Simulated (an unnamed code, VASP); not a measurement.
**Mg6NO6: VASP beside the unnamed code**

File INCAR:

```
SYSTEM = Mg6NO6
PREC = Accurate ; ENCUT = 520
EDIFF = 1E-6 ; ISMEAR = 0
SIGMA = 0.05 ; LREAL = Auto
LASPH = .TRUE. ; NELM = 100
ALGO = Normal ; ISIF = 2
LWAVE = .FALSE. ; LCHARG = .FALSE.
LDIPOL = .TRUE. ; IDIPOL = 3
DIPOL = 0.5 0.5 0.306 ; GGA = PE
IVDW = 12 ; NBANDS = 72
```

The input KPOINTS:

```
regular mesh
0
G
  6 6 1
  0 0 0
```

POSCAR

```
Mg6NO6
1.0
    5.9515779654      0.0000000000      0.0000000000
   -2.9757889827      5.1542177107      0.0000000000
    0.0000000000      0.0000000000     24.5450895495
O Mg N
12 12 2
Direct
    0.1666666667      0.3333333333      0.1629653863
    0.1666666667      0.8333333333      0.1629653863
    0.6666666667      0.3333333333      0.1629653863
    0.6666666667      0.8333333333      0.1629653863
    0.0000000000      0.0000000000      0.2619555132
    0.0000000000      0.5000000000      0.2619555132
    0.5000000000      0.0000000000      0.2619555132
    0.5000000000      0.5000000000      0.2619555132
    0.3333333333      0.1666666667      0.3629884506
    0.3333333333      0.6666666667      0.3629884506
    0.8333333333      0.1666666667      0.3629884506
    0.8333333333      0.6666666667      0.3629884506
    0.3333333333      0.1666666667      0.2124604498
    0.3333333333      0.6666666667      0.2124604498
    0.8333333333      0.1666666667      0.2124604498
    0.8333333333      0.6666666667      0.2124604498
    0.1666666667      0.3333333333      0.3075949074
    0.1666666667      0.8333333333      0.3075949074
    0.6666666667      0.3333333333      0.3075949074
    0.6666666667      0.8333333333      0.3075949074
    0.0000000000      0.0000000000      0.4092504747
    0.0000000000      0.5000000000      0.4092504747
    0.5000000000      0.0000000000      0.4092504747
    0.5000000000      0.5000000000      0.4092504747
    0.0000000000      0.0000000000      0.5274003798
    0.0000000000      0.0000000000      0.5722158610
```

Input for the unnamed code:

```yaml
crystal:
  lattice:
    - [5.9515779654, 0.0, 0.0]
    - [-2.9757889827, 5.1542177107, 0.0]
    - [0.0, 0.0, 24.5450895495]
  atoms:
    - { symbol: O, position: [0.1666666667, 0.3333333333, 0.1629653863] }
    - { symbol: O, position: [0.1666666667, 0.8333333333, 0.1629653863] }
    - { symbol: O, position: [0.6666666667, 0.3333333333, 0.1629653863] }
    - { symbol: O, position: [0.6666666667, 0.8333333333, 0.1629653863] }
    - { symbol: Mg, position: [0.3333333333, 0.1666666667, 0.2124604498] }
    - { symbol: Mg, position: [0.3333333333, 0.6666666667, 0.2124604498] }
    - { symbol: Mg, position: [0.8333333333, 0.1666666667, 0.2124604498] }
    - { symbol: Mg, position: [0.8333333333, 0.6666666667, 0.2124604498] }
    - { symbol: O, position: [0.0, 0.0, 0.2619555132] }
    - { symbol: O, position: [0.0, 0.5, 0.2619555132] }
    - { symbol: O, position: [0.5, 0.0, 0.2619555132] }
    - { symbol: O, position: [0.5, 0.5, 0.2619555132] }
    - { symbol: Mg, position: [0.1666666667, 0.3333333333, 0.3075949074] }
    - { symbol: Mg, position: [0.1666666667, 0.8333333333, 0.3075949074] }
    - { symbol: Mg, position: [0.6666666667, 0.3333333333, 0.3075949074] }
    - { symbol: Mg, position: [0.6666666667, 0.8333333333, 0.3075949074] }
    - { symbol: O, position: [0.3333333333, 0.1666666667, 0.3629884506] }
    - { symbol: O, position: [0.3333333333, 0.6666666667, 0.3629884506] }
    - { symbol: O, position: [0.8333333333, 0.1666666667, 0.3629884506] }
    - { symbol: O, position: [0.8333333333, 0.6666666667, 0.3629884506] }
    - { symbol: Mg, position: [0.0, 0.0, 0.4092504747] }
    - { symbol: Mg, position: [0.0, 0.5, 0.4092504747] }
    - { symbol: Mg, position: [0.5, 0.0, 0.4092504747] }
    - { symbol: Mg, position: [0.5, 0.5, 0.4092504747] }
    - { symbol: "N", position: [0.0, 0.0, 0.5274003798] }
    - { symbol: "N", position: [0.0, 0.0, 0.572215861] }
basis:
  ecutwfc: 420
kpoints:
  mp_grid: { grid: [6, 6, 1] }
hamiltonian:
  xc: pbe
  pseudopotentials: { kind: paw, paw: { folder: soft_1 } }
  dispersion: d3bj
scf:
  occupations: { method: gaussian, width: 0.05 }
output:
  forces: true
  eigenvalues: true
efield:
  axis: 3
  dipole_correction: true
  ramp_width: 0.04
```

Alike in both runs: task single point; functional PBE; dispersion D3(BJ); k mesh 6 × 6 × 1; occupations gaussian, width 0.05 eV; no spin polarisation.

|  | VASP | unnamed code |
| --- | --- | --- |
| version | VASP 6.6.1 | unnamed code |
| potentials or method | VASP PAW PBE potentials, release 64 (O, Mg, N) | scalar-relativistic, plane waves, PAW |
| plane-wave cutoff (eV) | 520 | 420 |
| valence electrons in the cell | 106 | 202 |

|  | VASP | unnamed code | unnamed code less VASP |
| --- | --- | --- | --- |
| gap on the k mesh at the Fermi level (eV) | none | none | - |
| rms of the force components (eV/Å) | 0.847 | 0.768 | -0.0787 |

A gap of «none» marks a metal or a gap that the smearing closes. VASP's potentials hold 106 valence electrons a cell and the unnamed code's 202, so a difference there can come from the potentials and not from the codes. The unnamed code's warnings: vacuum below fermi.

Noted on VASP's run: the standard files for N, O and F lose accuracy on very short bonds.

Run times:

|  | VASP | unnamed code |
| --- | --- | --- |
| wall time | not given | 202 s |
| run on | 1 core | 2 threads |
| processor | Intel Xeon Platinum 8259CL (Skylake/Cascade Lake) | Arm Neoverse N1 |
| launch command | `mpirun -np 1 vasp_std > vasp.out` | `dft run input.yaml --threads 2 --pin off --max-ram 6144MiB --backend cpu --events-out ev --progress --plain --runs-dir out` |

Each time is that of a single run on a shared host, so it is rough. A time includes anything else that the run computed. The unnamed code was a development build. These times show the scale of the cost.
